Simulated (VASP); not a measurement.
# Cd3TeSe2 (P6_3mc) in VASP: relaxation of cell and atoms with PBE

Aim: the relaxation of cell and atoms of Cd3TeSe2 with PBE.

Program: VASP 6.6.1. These are calculated values, not measurements. Logs are shortened: lines on timing, memory, paths and dates and some standing lists are left out, and cuts for length are marked.

**1. The cell of the first run**

Symmetry: P6_3mc, No. 186, hexagonal system. The conventional cell has a = 4.245 Å, b = 4.245 Å, c = 20.897 Å, α = 90.00°, β = 90.00°, γ = 120.00°. Cd (site symmetry 3m) has 3 Te at 2.60 Å and 1 Se at 2.61 Å within 3.4 Å. Cd (site symmetry 3m) has 3 Se at 2.60 Å and 1 Te at 2.61 Å within 3.4 Å. Within 3.4 Å of Cd (site symmetry 3m) lie 4 Se at 2.60 to 2.61 Å. Within 3.4 Å of Te (site symmetry 3m) lie 4 Cd at 2.60 to 2.61 Å. Within 3.4 Å of Se (site symmetry 3m) lie 4 Cd at 2.60 to 2.61 Å. Se (site symmetry 3m) has 4 Cd at 2.60 to 2.61 Å within 3.4 Å.

**2. Relaxation of cell and atoms, PBE**

INCAR

```
PREC = Accurate
ENCUT = 600
EDIFF = 1E-6
ISMEAR = 0
SIGMA = 0.1
LREAL = F
LASPH = T
NELM = 60
ALGO = Normal
ISIF = 3
LWAVE = F
LCHARG = F
GGA = PE
IBRION = 2
NSW = 90
EDIFFG = -0.04
```

KPOINTS

```
regular mesh
0
Gamma
  6 6 1
```

POSCAR

```
Cd3TeSe2
1.0
    4.2452305300      0.0000000000      0.0000000000
   -2.1226152700      3.6764774900      0.0000000000
    0.0000000000      0.0000000000     20.8971839900
Cd Te Se
6 2 4
Direct
    0.3333333300      0.6666666700      0.0001215200
    0.3333333300      0.6666666700      0.3334548500
    0.3333333300      0.6666666700      0.6667881900
    0.6666666700      0.3333333300      0.1667881900
    0.6666666700      0.3333333300      0.5001215200
    0.6666666700      0.3333333300      0.8334548500
    0.3333333300      0.6666666700      0.4582118100
    0.6666666700      0.3333333300      0.9582118100
    0.3333333300      0.6666666700      0.1248784800
    0.3333333300      0.6666666700      0.7915451400
    0.6666666700      0.3333333300      0.2915451400
    0.6666666700      0.3333333300      0.6248784800
```

Potentials or basis: VASP PAW PBE potentials, release 64 (Cd, Te, Se).

Run with:

```console
cat potpaw_PBE.64/Cd/POTCAR potpaw_PBE.64/Te/POTCAR potpaw_PBE.64/Se/POTCAR > POTCAR
mpirun -np 1 vasp_std > vasp.out
```

OUTCAR:

```text
PREC = Accurate
   ENCUT = 600
   EDIFF = 1E-6
   ISMEAR = 0
   LREAL = F
   LASPH = T
   NELM = 60
   ISIF = 3
   GGA = PE
   IBRION = 2
   NSW = 90
   EDIFFG = -0.04

 ion  position               nearest neighbor table
   1  0.333  0.667  0.000-   8 2.60   8 2.60   8 2.60   9 2.61
   2  0.333  0.667  0.333-  11 2.60  11 2.60  11 2.60   7 2.61
   3  0.333  0.667  0.667-  12 2.60  12 2.60  12 2.60  10 2.61
   4  0.667  0.333  0.167-   9 2.60   9 2.60   9 2.60  11 2.61
   5  0.667  0.333  0.500-   7 2.60   7 2.60   7 2.60  12 2.61
   6  0.667  0.333  0.833-  10 2.60  10 2.60  10 2.60   8 2.61
   7  0.333  0.667  0.458-   5 2.60   5 2.60   5 2.60   2 2.61
   8  0.667  0.333  0.958-   1 2.60   1 2.60   1 2.60   6 2.61
   9  0.333  0.667  0.125-   4 2.60   4 2.60   4 2.60   1 2.61
  10  0.333  0.667  0.792-   6 2.60   6 2.60   6 2.60   3 2.61
  11  0.667  0.333  0.292-   2 2.60   2 2.60   2 2.60   4 2.61
  12  0.667  0.333  0.625-   3 2.60   3 2.60   3 2.60   5 2.61

  LATTYP: Found a hexagonal cell.
 ALAT       =     4.2452305300
 C/A-ratio  =     4.9225086464

  Lattice vectors:

 A1 = (   4.2452305300,   0.0000000000,   0.0000000000)
 A2 = (  -2.1226152700,   3.6764774900,   0.0000000000)
 A3 = (   0.0000000000,   0.0000000000,  20.8971839900)

Analysis of symmetry for initial positions (statically):
=====================================================================
 Subroutine PRICEL returns:
 Original cell was already a primitive cell.

 Routine SETGRP: Setting up the symmetry group for a
 hexagonal supercell.

 Subroutine GETGRP returns: Found 12 space group operations
 (whereof  6 operations were pure point group operations)
 out of a pool of 24 trial point group operations.

The static configuration has the point symmetry C_3v.
 The point group associated with its full space group is C_6v.

Analysis of symmetry for dynamics (positions and initial velocities):
=====================================================================
 Subroutine PRICEL returns:
 Original cell was already a primitive cell.

 Routine SETGRP: Setting up the symmetry group for a
 hexagonal supercell.

 Subroutine GETGRP returns: Found 12 space group operations
 (whereof  6 operations were pure point group operations)
 out of a pool of 24 trial point group operations.

The dynamic configuration has the point symmetry C_3v.
 The point group associated with its full space group is C_6v.

 Subroutine INISYM returns: Found 12 space group operations
 (whereof  6 operations are pure point group operations),
 and found     1 'primitive' translations

----------------------------------------------------------------------------------------

                                     Primitive cell

  volume of cell :     326.1527

  direct lattice vectors                    reciprocal lattice vectors
     4.245230530  0.000000000  0.000000000     0.235558468  0.135999745  0.000000000
    -2.122615270  3.676477490  0.000000000     0.000000000  0.271999489  0.000000000
     0.000000000  0.000000000 20.897183990     0.000000000  0.000000000  0.047853338

  length of vectors
     4.245230530  4.245230538 20.897183990     0.271999490  0.271999489  0.047853338

  position of ions in fractional coordinates (direct lattice)
     0.333333330  0.666666670  0.000121520
     0.333333330  0.666666670  0.333454850
     0.333333330  0.666666670  0.666788190
     0.666666670  0.333333330  0.166788190
     0.666666670  0.333333330  0.500121520
     0.666666670  0.333333330  0.833454850
     0.333333330  0.666666670  0.458211810
     0.666666670  0.333333330  0.958211810
     0.333333330  0.666666670  0.124878480
     0.333333330  0.666666670  0.791545140
     0.666666670  0.333333330  0.291545140
     0.666666670  0.333333330  0.624878480

  ion indices of the primitive-cell ions
   primitive index   ion index
                 1           1
                 2           2
                 3           3
                 4           4
                 5           5
                 6           6
                 7           7
                 8           8
                 9           9
                10          10
                11          11
                12          12

----------------------------------------------------------------------------------------

 KPOINTS: regular mesh

Automatic generation of k-mesh.
 Grid dimensions read from file:
 generate k-points for:    6    6    1

 Generating k-lattice:

  Cartesian coordinates                     Fractional coordinates (reciprocal lattice)
     0.039259745  0.022666624  0.000000000     0.166666667  0.000000000  0.000000000
     0.000000000  0.045333248  0.000000000     0.000000000  0.166666667  0.000000000
     0.000000000  0.000000000  0.047853338     0.000000000  0.000000000  1.000000000

  Length of vectors
     0.045333248  0.045333248  0.047853338

  Shift w.r.t. Gamma in fractional coordinates (k-lattice)
     0.000000000  0.000000000  0.000000000

 Subroutine IBZKPT returns following result:
 ===========================================

 Found      7 irreducible k-points:

 Following reciprocal coordinates:
            Coordinates               Weight
  0.000000  0.000000  0.000000      1.000000
  0.166667  0.000000  0.000000      6.000000
  0.333333 -0.000000  0.000000      6.000000
  0.500000 -0.000000  0.000000      3.000000
  0.166667  0.166667  0.000000      6.000000
  0.333333  0.166667  0.000000     12.000000
  0.333333  0.333333  0.000000      2.000000
   k-points           NKPTS =      7   k-points in BZ     NKDIM =      7   number of bands    NBANDS=     64
   number of dos      NEDOS =    301   number of ions     NIONS =     12
   total plane-waves  NPLWV = 217728
   dimension x,y,z NGX =    36 NGY =   36 NGZ =  168
   dimension x,y,z NGXF=    72 NGYF=   72 NGZF=  336
   ions per type =               6   2   4
   NGX,Y,Z   is equivalent  to a cutoff of  14.10, 14.10, 13.37 a.u.
   NGXF,Y,Z  is equivalent  to a cutoff of  28.20, 28.20, 26.73 a.u.
 SYSTEM =  unknown system
   PREC   = accura    normal or accurate (medium, high low for compatibility)
   ISTART =      0    job   : 0-new  1-cont  2-samecut
   ICHARG =      2    charge: 1-file 2-atom 10-const
   ISPIN  =      1    spin polarized calculation?
   LNONCOLLINEAR =      F non collinear calculations
   LSORBIT =      F    spin-orbit coupling
   LASPH  =      T    aspherical Exc in radial PAW
   ENCUT  =  600.0 eV  44.10 Ry    6.64 a.u.   8.48  8.48 41.74*2*pi/ulx,y,z
   NELM   =     60;   NELMIN=  2; NELMDL= -5     # of ELM steps
   EDIFF  = 0.1E-05   stopping-criterion for ELM
   LREAL  =      F    real-space projection
   EDIFFG = -.4E-01   stopping-criterion for IOM
   NSW    =     90    number of steps for IOM
   IBRION =      2    ionic relax: 0-MD 1-quasi-New 2-CG
   NFREE  =      1    steps in history (QN), initial steepest desc. (CG)
   ISIF   =      3    stress and relaxation
   ISYM   =      2    0-nonsym 1-usesym 2-fastsym
   POTIM  = 0.5000    time-step for ionic-motion
   TEBEG  =    0.0;   TEEND  =   0.0 temperature during run
   PSTRESS=    0.0 pullay stress
   NELECT =     108.0000    total number of electrons
   NUPDOWN=      -1.0000    fix difference up-down
   EMIN   =  10.00;   EMAX   =-10.00  energy-range for DOS
   EFERMI =   0.00;   METHOD = LEGACY
   ISMEAR =     0;   SIGMA  =   0.10  broadening in eV -4-tet -1-fermi 0-gaus
   EFERMI_NEDOS =   21; number of points for ismear=-14 and -15
   IALGO  =     38    algorithm
   IMIX   =      4    mixing-type and parameters
     AMIX     =   0.40;   BMIX     =  1.00
     AMIX_MAG =   1.60;   BMIX_MAG =  1.00
  volume/ion in A,a.u.               =      27.18       183.42
  Fermi-wavevector in a.u.,A,eV,Ry     =   1.132598  2.140300 17.453255  1.282778
  Thomas-Fermi vector in A             =   2.269299
   LORBIT       =      0    0 simple, 1 ext, 2 COOP (PROOUT), +10 PAW based schemes
   GGA     = PE    functional components
   LHFCALC =     F    Hartree Fock is set to
   AEXX    =    0.0000 exact exchange contribution
   IVDW    =     0    specifies the selected vdW correction
   LEPSILON=     F    determine dielectric tensor
   LRPA    =     F    only Hartree local field effects (RPA)
 conjugate gradient relaxation of ions
 non-spin polarized calculation
 Gauss-broadening in eV      SIGMA  =   0.10
  energy-cutoff  :      600.00
  volume of cell :      326.15
 maximum number of plane-waves:     10937
 NGX is ok and might be reduce to    36

--------------------------------------- Ionic step        1  -------------------------------------------

 number of electron     108.0000018 magnetization

 Free energy of the ion-electron system (eV)
  ---------------------------------------------------
  ext. energy  EPLUGINS =         0.00000000
  ---------------------------------------------------
  free energy    TOTEN  =       -29.51974663 eV

  energy without entropy =      -29.51974662  energy(sigma->0) =      -29.51974663

------------------------ aborting loop because EDIFF is reached ----------------------------------------

  FORCE on cell =-STRESS in cart. coord.  units (eV):
  Direction    XX          YY          ZZ          XY          YZ          ZX
  --------------------------------------------------------------------------------------
  -------------------------------------------------------------------------------------
  Total       21.0976945     21.0976946     20.5604614     -0.0000000      0.0000000      0.0000000
  in kB      103.6393368    103.6393372    101.0002579     -0.0000001      0.0000000      0.0000000
  external PRESSURE =     102.7596440 kB  Pullay stress =       0.0000000 kB
[... 119 lines left out ...]
  FREE ENERGIE OF THE ION-ELECTRON SYSTEM (eV)
  ---------------------------------------------------
  free  energy   TOTEN  =       -31.2636063000 eV

  energy  without entropy=      -31.2634025641  energy(sigma->0) =      -31.26350443

[... ionic steps 4 to 7 ...]

--------------------------------------- Ionic step        8  -------------------------------------------

 number of electron     107.9999977 magnetization

------------------------ aborting loop because EDIFF is reached ----------------------------------------

  FORCE on cell =-STRESS in cart. coord.  units (eV):
  Direction    XX          YY          ZZ          XY          YZ          ZX
  --------------------------------------------------------------------------------------
  -------------------------------------------------------------------------------------
  Total       -0.0362741     -0.0362741     -0.4670986      0.0000000      0.0000000      0.0000000
  in kB       -0.1509837     -0.1509837     -1.9442033      0.0000000      0.0000000      0.0000000
  external PRESSURE =      -0.7487235 kB  Pullay stress =       0.0000000 kB
[... 77 lines left out ...]
  energy  without entropy=      -31.3831866653  energy(sigma->0) =      -31.38523820

--------------------------------------- Ionic step       10  -------------------------------------------

 number of electron     107.9999977 magnetization

 Free energy of the ion-electron system (eV)
  ---------------------------------------------------
  ext. energy  EPLUGINS =         0.00000000
  ---------------------------------------------------
  free energy    TOTEN  =       -31.38942828 eV

  energy without entropy =      -31.38578864  energy(sigma->0) =      -31.38760846

 E-fermi :   1.3722     XC(G=0):  -8.5023

 val. band max:        1.2851041275   @ k =   0.0000   0.0000   0.0000
 cond. band min:       1.4066614370   @ k =   0.0000   0.0000   0.0000
 fundamental gap:      0.1215573095
 Fermi energy:         1.3722463414

 k-point     1 :       0.0000    0.0000    0.0000
  band No.  band energies     occupation
      1     -11.3098      2.00000
      2     -11.3028      2.00000
      3     -11.1450      2.00000
      4     -11.1371      2.00000
      5      -9.5070      2.00000
      6      -9.5065      2.00000
[... 497 lines left out ...]
  FREE ENERGIE OF THE ION-ELECTRON SYSTEM (eV)
  ---------------------------------------------------
  free  energy   TOTEN  =       -31.3894282848 eV

  energy  without entropy=      -31.3857886428  energy(sigma->0) =      -31.38760846

 reached required accuracy - stopping structural energy minimisation
```

Wall time 48 min (1 thread of AMD EPYC 7R13, shared host); peak memory 0.64 GiB.

Results:

| Item | Value |
| --- | --- |
| Free energy | -31.3894 eV |
| Relaxed volume | 31.96 Å³/atom |
| Relaxed cell | a = 4.486 Å, b = 4.486 Å, c = 22.003 Å, α = 90.00°, β = 90.00°, γ = 120.00° |
| Space group after relaxing (to 0.1 Å) | P6_3mc (No. 186) |
| Energy gained by relaxing | 155.8 meV/atom |
| Ionic steps | 10 |
| Pressure after relaxing | 0.1 GPa |
| Largest force after relaxing | 0.010 eV/Å |
| Band gap on the k mesh | 0.12 eV |

Forces on the atoms (eV/Å):
```
Cd   0.000  0.000  0.003
Cd   0.000  0.000  0.007
Cd   0.000  0.000 -0.010
Cd   0.000  0.000 -0.010
Cd   0.000  0.000  0.003
Cd   0.000  0.000  0.007
Te   0.000  0.000  0.000
Te   0.000  0.000  0.000
Se   0.000  0.000 -0.005
Se   0.000  0.000  0.005
Se   0.000  0.000  0.005
Se   0.000  0.000 -0.005
```

The path:
| step | energy change (eV) | largest force (eV/Å) | pressure (GPa) | volume (Å³) |
| --- | --- | --- | --- | --- |
| 1 | 0.0000 | 1.1031 | 10.28 | 326.15 |
| 2 | -1.5151 | 0.2961 | -2.54 | 415.55 |
| 3 | -1.7439 | 0.4555 | -0.11 | 386.89 |
| 4 | -1.7438 | 0.4468 | -0.23 | 388.17 |
| 5 | -1.7832 | 0.3390 | -0.18 | 387.23 |
| 6 | -1.8470 | 0.3081 | 0.03 | 384.41 |
| 7 | -1.8501 | 0.3426 | 0.11 | 383.63 |
| 8 | -1.8674 | 0.0671 | -0.07 | 384.93 |
| 9 | -1.8675 | 0.0627 | -0.09 | 385.07 |
| 10 | -1.8697 | 0.0097 | 0.06 | 383.55 |

Final structure:
```
CELL_PARAMETERS angstrom
4.48640 0.00000 0.00000
-2.24320 3.88533 0.00000
0.00000 0.00000 22.00348
ATOMIC_POSITIONS crystal
Cd 0.33333 0.66667 0.00701
Cd 0.33333 0.66667 0.32648
Cd 0.33333 0.66667 0.66658
Cd 0.66667 0.33333 0.16658
Cd 0.66667 0.33333 0.50701
Cd 0.66667 0.33333 0.82648
Te 0.33333 0.66667 0.45694
Te 0.66667 0.33333 0.95694
Se 0.33333 0.66667 0.12904
Se 0.33333 0.66667 0.78895
Se 0.66667 0.33333 0.28895
Se 0.66667 0.33333 0.62904
```

Caveat: the volume moved by over 15 % at a fixed basis, so the end points are rough; semilocal functionals underestimate gaps, and a narrow one can read as zero; spin-orbit coupling is left out, which moves the levels of the heavy elements.
